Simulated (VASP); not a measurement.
Set up this calculation in VASP 6.6.1, as the native input.

- Task: single point
- Functional: PBEsol
- Potentials or basis: VASP PAW PBE potentials, release 64 (Ni_sv_GW, O)
- Cutoff: 700 eV
- k mesh: 6 × 6 × 6
- Occupations: gaussian, width 0.01 eV
- Spin: collinear spin, antiferromagnetic start
- Starting moments: [2.0, -2.0, 0.0, 0.0] μB
- Hubbard terms: Ni d U = 5.0 eV
- Dipole correction: no
- Further INCAR settings: ALGO = Normal; EDIFF = 1e-06; NBANDS = 36

The structure of NiO lies in POSCAR:

```
NiO
1.0
    2.0797189441      2.0797189441      4.1662738347
    4.1662738347      2.0797189441      2.0797189441
    2.0797189441      4.1662738347      2.0797189441
Ni O
2 2
Direct
    0.0000000000      0.0000000000      0.0000000000
    0.5000000000      0.5000000000      0.5000000000
    0.2500000000      0.2500000000      0.2500000000
    0.7500000000      0.7500000000      0.7500000000
```

One way to write it, as run:

INCAR

```
  PREC = Accurate
  ENCUT = 700
  EDIFF = 1E-6
  ISMEAR = 0
  SIGMA = 0.01
  LREAL = F
  LASPH = T
  NELM = 200
  ALGO = Normal
  ISIF = 2
  LWAVE = F
  LCHARG = F
  ISPIN = 2
  MAGMOM = 2 -2 0 0
  LORBIT = 11
  LMAXMIX = 4
  LDAU = T
  LDAUTYPE = 2
  LDAUL = 2 -1
  LDAUU = 5 0
  LDAUJ = 0 0
  LDAUPRINT = 1
  GGA = PS
  NBANDS = 36
  GGA_COMPAT = F
```

KPOINTS

```
regular mesh
0
Gamma
  6 6 6
```

Potentials or basis: VASP PAW PBE potentials, release 64 (Ni_sv_GW, O).

Run with:

```bash
$ cat potpaw_PBE.64/Ni_sv_GW/POTCAR potpaw_PBE.64/O/POTCAR > POTCAR
$ mpirun -np 1 vasp_std > vasp.out
```

Results of the run:

```json
{"Pressure": "-2.0 GPa", "Band gap on the k mesh": "3.01 eV", "Net moment": "0.00 μB per cell", "Site moments": "Ni +1.68, -1.68; O +0.00 μB", "Valence electrons inside the program's atomic spheres": "Ni 16.14; O 5.00"}
```

Caveat: the PAW data sets were made with another functional, which shifts forces and pressure a little.

Wall time 15 min on 1 thread of AMD EPYC 7R43 64-Core Processor (Zen 3), on a shared host, peak memory 0.43 GiB.
